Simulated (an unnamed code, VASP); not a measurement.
**TiO2 in VASP and in the unnamed code**

Contents of INCAR:

```
PREC = Accurate ; ENCUT = 520
EDIFF = 1E-6 ; ISMEAR = -1
SIGMA = 0.05 ; LREAL = F
LASPH = T ; NELM = 60
ALGO = Normal ; ISIF = 2
LWAVE = F ; LCHARG = T
GGA = PE ; LELF = T
LVHAR = T ; NBANDS = 33
```

Contents of KPOINTS:

```
regular mesh
0
Gamma
  7 7 10
```

File POSCAR:

```
TiO2
1.0
    4.6092625706      0.0000000000      0.0000000000
    0.0000000000      4.6092625706      0.0000000000
    0.0000000000      0.0000000000      2.9688306370
Ti O
2 4
Direct
    0.0000000000      0.0000000000      0.0000000000
    0.5000000000      0.5000000000      0.5000000000
    0.3060000000      0.3060000000      0.0000000000
    0.1940000000      0.8060000000      0.5000000000
    0.6940000000      0.6940000000      0.0000000000
    0.8060000000      0.1940000000      0.5000000000
```

Input for the unnamed code:

```yaml
crystal:
  lattice:
    - [4.6092625706, 0.0, 0.0]
    - [0.0, 4.6092625706, 0.0]
    - [0.0, 0.0, 2.968830637]
  atoms:
    - { symbol: Ti, position: [0.0, 0.0, 0.0] }
    - { symbol: Ti, position: [0.5, 0.5, 0.5] }
    - { symbol: O, position: [0.306, 0.306, 0.0] }
    - { symbol: O, position: [0.194, 0.806, 0.5] }
    - { symbol: O, position: [0.694, 0.694, 0.0] }
    - { symbol: O, position: [0.806, 0.194, 0.5] }
kpoints:
  mp_grid: { grid: [7, 7, 10] }
  band_path:
    path:
      - [0.0, 0.0, 0.0]
      - [0.0, 0.5, 0.0]
      - [0.5, 0.5, 0.0]
      - [0.0, 0.0, 0.0]
      - [0.0, 0.0, 0.5]
      - [0.0, 0.5, 0.5]
      - [0.5, 0.5, 0.5]
      - [0.0, 0.0, 0.5]
      - [0.0, 0.5, 0.0]
    npoints: 5
scf:
  occupations: { method: fermi_dirac, width: 0.05 }
hamiltonian:
  xc: pbe
  pseudopotentials: { kind: all_electron, lapw: { basis_error: 0.0005 } }
output:
  forces: true
  stress: true
  eigenvalues: true
```

Change from the starting cell: volume scaled by 1.01.

Alike in both runs: task single point; functional PBE; k mesh 7 × 7 × 10; occupations fermi-dirac, width 0.05 eV; no spin polarisation.

|  | VASP | unnamed code |
| --- | --- | --- |
| version | VASP 6.6.1 | unnamed code |
| potentials or method | VASP PAW PBE potentials, release 64 (Ti_sv, O), cutoff 520 eV | all-electron LAPW, scalar-relativistic |

The unnamed code gave:

* gap on the k mesh at the Fermi level (eV): 1.90
* pressure (GPa): 3.0
* traceless stress, the component that is largest in VASP (GPa): -1.01
* rms of the force components (eV/Å): 0.084

Problem. Estimate VASP's values.

Solution. gap on the k mesh at the Fermi level (eV): 1.88; pressure (GPa): 3.6; traceless stress, the component that is largest in VASP (GPa): -0.77; rms of the force components (eV/Å): 0.098.

Atom by atom the forces differ by 0.014 eV/Å (rms over components). The unnamed code ran all-electron here, and VASP with PAW potentials.

Cost of the runs:

- unnamed code: 69 s of wall time on 2 threads of an Arm Neoverse V1, started by `dft run input.yaml --threads 2 --pin off --max-ram 6144MiB --backend cpu --events-out ev --progress --plain --runs-dir out`.

Each run was timed once on a host shared with other jobs, which can slow it. A run may also have computed things that aren't shown. The unnamed code was a development build.
